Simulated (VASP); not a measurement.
# ZnSe (F-43m) in VASP: a series of runs

Runs on ZnSe. Level: LDA. Tasks: vibrations by perturbation theory, elastic constants.

Everything below comes from runs of VASP 6.6.1. Logs are shortened: lines on timing, memory, paths and dates and some standing lists are left out, and cuts for length are marked.

### Step 1. The cell of the first run

Symmetry: F-43m, No. 216, cubic system. The conventional cell has a = 5.668 Å, b = 5.668 Å, c = 5.668 Å, α = 90.00°, β = 90.00°, γ = 90.00°. Se (site symmetry -43m) has 4 Zn at 2.45 Å within 3.2 Å. Zn (site symmetry -43m) has 4 Se at 2.45 Å within 3.2 Å.

### Step 2. Vibrations by perturbation theory, LDA

INCAR

```
SYSTEM = ZnSe
PREC = Accurate ; ENCUT = 520
EDIFF = 1E-8 ; ISMEAR = 0
SIGMA = 0.01 ; LREAL = .False.
LASPH = .True. ; NELM = 100
ALGO = Normal ; ISIF = 2
LWAVE = .False. ; LCHARG = .True.
GGA = CA ; IBRION = 8
NSW = 1 ; LEPSILON = .True.
```

KPOINTS

```
regular mesh
0
Gamma
  6 6 6
  0 0 0
```

POSCAR

```
ZnSe
1.0
    0.0000000000      2.8338000000      2.8338000000
    2.8338000000      0.0000000000      2.8338000000
    2.8338000000      2.8338000000      0.0000000000
Se Zn
1 1
Direct
    0.7500000000      0.7500000000      0.7500000000
    0.0000000000      0.0000000000      0.0000000000
```

Potentials or basis: VASP PAW LDA potentials, release 64 (Se, Zn).

Launch:

```
$ cat potpaw_LDA.64/Se/POTCAR potpaw_LDA.64/Zn/POTCAR > POTCAR
$ mpirun -np 1 vasp_std > vasp.out
```

OUTCAR:

```text
SYSTEM = ZnSe
   PREC = Accurate
   ENCUT = 520
   EDIFF = 1E-8
   ISMEAR = 0
   LREAL = .False.
   LASPH = .True.
   NELM = 100
   ISIF = 2
   GGA = CA
   IBRION = 8
   NSW = 1
   LEPSILON = .True.

 ion  position               nearest neighbor table
   1  0.750  0.750  0.750-   2 2.45   2 2.45   2 2.45   2 2.45
   2  0.000  0.000  0.000-   1 2.45   1 2.45   1 2.45   1 2.45

  LATTYP: Found a face centered cubic cell.
 ALAT       =     5.6676000000

  Lattice vectors:

 A1 = (   0.0000000000,   2.8338000000,   2.8338000000)
 A2 = (   2.8338000000,   0.0000000000,   2.8338000000)
 A3 = (   2.8338000000,   2.8338000000,   0.0000000000)

Analysis of symmetry for initial positions (statically):
=====================================================================
 Subroutine PRICEL returns:
 Original cell was already a primitive cell.

 Routine SETGRP: Setting up the symmetry group for a
 face centered cubic supercell.

 Subroutine GETGRP returns: Found 24 space group operations
 (whereof 24 operations were pure point group operations)
 out of a pool of 48 trial point group operations.

The static configuration has the point symmetry T_d .

Analysis of symmetry for dynamics (positions and initial velocities):
=====================================================================
 Subroutine PRICEL returns:
 Original cell was already a primitive cell.

 Routine SETGRP: Setting up the symmetry group for a
 face centered cubic supercell.

 Subroutine GETGRP returns: Found 24 space group operations
 (whereof 24 operations were pure point group operations)
 out of a pool of 48 trial point group operations.

The dynamic configuration has the point symmetry T_d .

 Subroutine INISYM returns: Found 24 space group operations
 (whereof 24 operations are pure point group operations),
 and found     1 'primitive' translations

----------------------------------------------------------------------------------------

                                     Primitive cell

  volume of cell :      45.5132

  direct lattice vectors                    reciprocal lattice vectors
     0.000000000  2.833800000  2.833800000    -0.176441527  0.176441527  0.176441527
     2.833800000  0.000000000  2.833800000     0.176441527 -0.176441527  0.176441527
     2.833800000  2.833800000  0.000000000     0.176441527  0.176441527 -0.176441527

  length of vectors
     4.007598393  4.007598393  4.007598393     0.305605690  0.305605690  0.305605690

  position of ions in fractional coordinates (direct lattice)
     0.750000000  0.750000000  0.750000000
     0.000000000  0.000000000  0.000000000

  ion indices of the primitive-cell ions
   primitive index   ion index
                 1           1
                 2           2

----------------------------------------------------------------------------------------

 KPOINTS: regular mesh

Automatic generation of k-mesh.
 Grid dimensions read from file:
 generate k-points for:    6    6    6

 Generating k-lattice:

  Cartesian coordinates                     Fractional coordinates (reciprocal lattice)
[... 395 lines left out ...]
  ---------------------------------------------------
  ---------------------------------------------------
  free energy    TOTEN  =        -1.25953057 eV

  energy without entropy =       -1.25953057

------------------------ aborting loop because EDIFF is reached ----------------------------------------

--------------------------------------- Ionic step        2  -------------------------------------------

------------------------ aborting loop because EDIFF is reached ----------------------------------------

--------------------------------------- Ionic step        3  -------------------------------------------

------------------------ aborting loop because EDIFF is reached ----------------------------------------

 PIEZOELECTRIC TENSOR FIELD DIRECTION 3  (e Angst)
 -----------------------------------------------------------------------------
    -0.00079  2.24129  0.00000           (  0.00000 -0.04104  0.00000)
     2.24129 -0.00079  0.00000           ( -0.04104  0.00000  0.00000)
     0.00000  0.00000 -0.00003           (  0.00000  0.00000 -0.00000)

 PIEZOELECTRIC TENSOR FIELD DIRECTION 3  (C/m^2)
 -----------------------------------------------------------------------------
    -0.00028  0.78899  0.00000
     0.78899 -0.00028  0.00000
     0.00000  0.00000 -0.00001

--------------------------------------- Ionic step        4  -------------------------------------------

------------------------ aborting loop because EDIFF is reached ----------------------------------------

[... ionic steps 5 to 6 ...]

--------------------------------------- Ionic step        7  -------------------------------------------

 Free energy of the ion-electron system (eV)
  ---------------------------------------------------
  ---------------------------------------------------
  free energy    TOTEN  =        -0.21073812 eV

  energy without entropy =       -0.21073812

------------------------ aborting loop because EDIFF is reached ----------------------------------------

 INTERNAL STRAIN TENSOR  FOR ION    2  DIRECTION 1   (eV/Angst):
 -----------------------------------------------------------------------------
     0.00756  0.00000  0.00000
     0.00000 -0.00885 -4.34828
     0.00000 -4.34828 -0.00885

 MACROSCOPIC STATIC DIELECTRIC TENSOR (including local field effects in DFT)
 ------------------------------------------------------
          10.562269     0.000000    -0.000000
          -0.000000    10.562269    -0.000000
           0.000000    -0.000000    10.562269
 ------------------------------------------------------

 PIEZOELECTRIC TENSOR (including local field effects)  for field in x, y, z        (e  Angst)
          XX          YY          ZZ          XY          YZ          ZX
  --------------------------------------------------------------------------------
  x    -0.00000     0.00000    -0.00000     0.00000     2.26584     0.00000
  y    -0.00000    -0.00000    -0.00000    -0.00000    -0.00000     2.26584
  z     0.00000     0.00000     0.00000     2.26584     0.00000    -0.00000

 PIEZOELECTRIC TENSOR (including local field effects)  for field in x, y, z        (C/m^2)
          XX          YY          ZZ          XY          YZ          ZX
  --------------------------------------------------------------------------------
  x    -0.00000     0.00000    -0.00000     0.00000     0.79763     0.00000
  y    -0.00000    -0.00000    -0.00000    -0.00000    -0.00000     0.79763
  z     0.00000     0.00000     0.00000     0.79763     0.00000    -0.00000

 BORN EFFECTIVE CHARGES (including local field effects) (in |e|, cummulative output)
 ---------------------------------------------------------------------------------
 ion    1
    1    -2.22258     0.00000     0.00000
    2    -0.00000    -2.22258    -0.00000
    3     0.00000     0.00000    -2.22258
 ion    2
    1     2.22258     0.00000     0.00000
    2     0.00000     2.22258     0.00000
    3     0.00000     0.00000     2.22258

 INTERNAL STRAIN TENSOR FOR ION    2 for displacements in x,y,z  (eV/Angst):
          X           Y           Z          XY          YZ          ZX
  --------------------------------------------------------------------------------
  x     0.00000     0.00000     0.00000     0.00000    -4.34828     0.00000
  y     0.00000     0.00000     0.00000     0.00000     0.00000    -4.34828
  z     0.00000     0.00000     0.00000    -4.34828     0.00000     0.00000

 SECOND DERIVATIVES (NOT SYMMETRIZED)
 ------------------------------------
               1X          1Y          1Z          2X          2Y          2Z
  1X    -5.288137    0.000000    0.000000    5.288137    0.000000    0.000000
  1Y     0.000000   -5.288137    0.000000    0.000000    5.288137    0.000000
  1Z     0.000000    0.000000   -5.288137    0.000000    0.000000    5.288137
  2X     5.364902    0.000000    0.000000   -5.364902    0.000000    0.000000
  2Y     0.000000    5.364902    0.000000    0.000000   -5.364902    0.000000
  2Z     0.000000    0.000000    5.364902    0.000000    0.000000   -5.364902

 Eigenvectors and eigenvalues of the dynamical matrix
 ----------------------------------------------------

   1 f  =    6.034919 THz    37.918517 2PiTHz  201.303243 cm-1    24.958410 meV
             X         Y         Z           dx          dy          dz
      4.250700  4.250700  4.250700     0.000000    0.670395    0.000000
      0.000000  0.000000  0.000000     0.000000   -0.742005    0.000000
[... 21 lines left out ...]
   6 f/i=    0.021632 THz     0.135920 2PiTHz    0.721577 cm-1     0.089464 meV
             X         Y         Z           dx          dy          dz
      4.250700  4.250700  4.250700     0.000000    0.000000    0.742005
      0.000000  0.000000  0.000000     0.000000    0.000000    0.670395

--------------------------------------------------------------------------------------------------------

 MACROSCOPIC STATIC DIELECTRIC TENSOR IONIC CONTRIBUTION
 ------------------------------------------------------
           3.687139    -0.000000     0.000000
          -0.000000     3.687139     0.000000
           0.000000     0.000000     3.687139
 ------------------------------------------------------

 ELASTIC MODULI CONTR FROM IONIC RELAXATION (kBar)
 Direction    XX          YY          ZZ          XY          YZ          ZX
 --------------------------------------------------------------------------------
 XX          -0.0000      0.0000      0.0000      0.0000     -0.0000      0.0000
 YY           0.0000     -0.0000     -0.0000      0.0000      0.0000     -0.0000
 ZZ           0.0000     -0.0000     -0.0000     -0.0000      0.0000      0.0000
 XY           0.0000      0.0000     -0.0000   -124.4716     -0.0000     -0.0000
 YZ          -0.0000      0.0000      0.0000     -0.0000   -124.4716      0.0000
 ZX           0.0000     -0.0000      0.0000     -0.0000      0.0000   -124.4716
 --------------------------------------------------------------------------------

 PIEZOELECTRIC TENSOR IONIC CONTR  for field in x, y, z        (C/m^2)
          XX          YY          ZZ          XY          YZ          ZX
  --------------------------------------------------------------------------------
  x    -0.00000     0.00000     0.00000    -0.00000    -0.63746     0.00000
  y     0.00000    -0.00000     0.00000    -0.00000     0.00000    -0.63746
  z     0.00000     0.00000    -0.00000    -0.63746    -0.00000    -0.00000
```

It took 6.3 min on 1 thread of Intel Xeon 8259CL, shared host; peak memory 0.22 GiB.

Results:

* Electronic dielectric tensor (diagonal): 10.56
* Born charges (mean of the diagonal): Se -2.22; Zn +2.22 e
* Highest phonon frequency at Γ, LO-TO splitting left out: 201 cm⁻¹

Phonon frequencies in cm⁻¹ (negative: imaginary):
| q point | frequencies |
| --- | --- |
| (0.000, 0.000, 0.000) | -1 -1 -1 201 201 201 |

Electronic dielectric tensor:
```
10.56  0.00  0.00
 0.00 10.56  0.00
 0.00  0.00 10.56
```

Born effective charge tensors (e):
atom 1, Se
```
-2.22  0.00  0.00
 0.00 -2.22  0.00
 0.00  0.00 -2.22
```
atom 2, Zn
```
2.22 0.00 0.00
0.00 2.22 0.00
0.00 0.00 2.22
```

Caveat: the cell stands under pressure or tension, which shifts response properties.

### Step 3. Elastic constants, LDA

INCAR

```
  PREC = Accurate
  ENCUT = 600
  EDIFF = 1E-8
  ISMEAR = 0
  SIGMA = 0.01
  LREAL = False
  LASPH = True
  NELM = 60
  ALGO = Normal
  ISIF = 3
  LWAVE = False
  LCHARG = False
  IBRION = 6
  NFREE = 2
  POTIM = 0.015
  NSW = 1
```

KPOINTS

```
regular mesh
0
Gamma
  6 6 6
```

POSCAR is that of step 2.

Potentials or basis: VASP PAW LDA potentials, release 64 (Se, Zn).

Launch:

```
$ cat potpaw_LDA.64/Se/POTCAR potpaw_LDA.64/Zn/POTCAR > POTCAR
$ mpirun -np 1 vasp_std > vasp.out
```

Run time: 7.1 min. Hardware: 1 thread of Intel Xeon 8259CL, shared host; peak memory 0.23 GiB.

Results (log left out):

```
Elastic constants C11, C12, C44                         : 84, 44, 41 GPa
Voigt bulk modulus                                      : 57 GPa
Highest phonon frequency at Γ, LO-TO splitting left out : 200 cm⁻¹
```

Phonon frequencies in cm⁻¹ (negative: imaginary):
| q point | frequencies |
| --- | --- |
| (0.000, 0.000, 0.000) | 0 0 0 200 200 200 |

Elastic tensor in Voigt notation (GPa, in the Cartesian axes of the cell as first typed):
```
84 44 44  0  0  0
44 84 44  0  0  0
44 44 84  0  0  0
 0  0  0 41  0  0
 0  0  0  0 41  0
 0  0  0  0  0 41
```

Clamped-ion elastic tensor (GPa):
```
84 44 44  0  0  0
44 84 44  0  0  0
44 44 84  0  0  0
 0  0  0 55  0  0
 0  0  0  0 55  0
 0  0  0  0  0 55
```

Note on the elastic constants: the cell is under a tension of 3.1 GPa (a pressure of −3.1 GPa), the mean of the first three numbers on the first "in kB" line of OUTCAR. By convention, VASP's IBRION = 6 tables give the curvature of the energy in logarithmic strain, while the moduli and stability follow from the slopes of stress against strain. In a stressed cell the two differ by the pressure in the nine constants of the upper-left block (C11, C12, …, C33). So 3.1 GPa was taken from those nine, and the others, such as C44, are unchanged. That makes C11 84 GPa in place of 87, and the Voigt bulk modulus 57 GPa in place of 60.

Caveat: the cell is under stress, which shifts elastic constants.
